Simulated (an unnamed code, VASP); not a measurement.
## Mo: VASP beside the unnamed code

```
Mo
1.0
    -1.55554    1.55554    1.55554
     1.55554   -1.55554    1.55554
     1.55554    1.55554   -1.55554
Mo
1
Direct
  0.00000 0.00000 0.00000
```

Alike in both runs: task single point; functional LDA; k mesh 18 × 18 × 18; occupations gaussian, width 0.05 eV; no spin polarisation.

|  | VASP | unnamed code |
| --- | --- | --- |
| version | VASP 6.6.1 | unnamed code |
| potentials or method | VASP PAW LDA potentials, release 64 (Mo_sv) | scalar-relativistic, plane waves, PAW |
| plane-wave cutoff (eV) | 500 | 600 |
| valence electrons in the cell | 14 | 14 |

|  | VASP | unnamed code | unnamed code less VASP |
| --- | --- | --- | --- |
| pressure (GPa) | 1.3 | 0.0 | -1.24 |

LDA's correlation is that of Perdew and Zunger in VASP and of Perdew and Wang (1992) in the unnamed code.
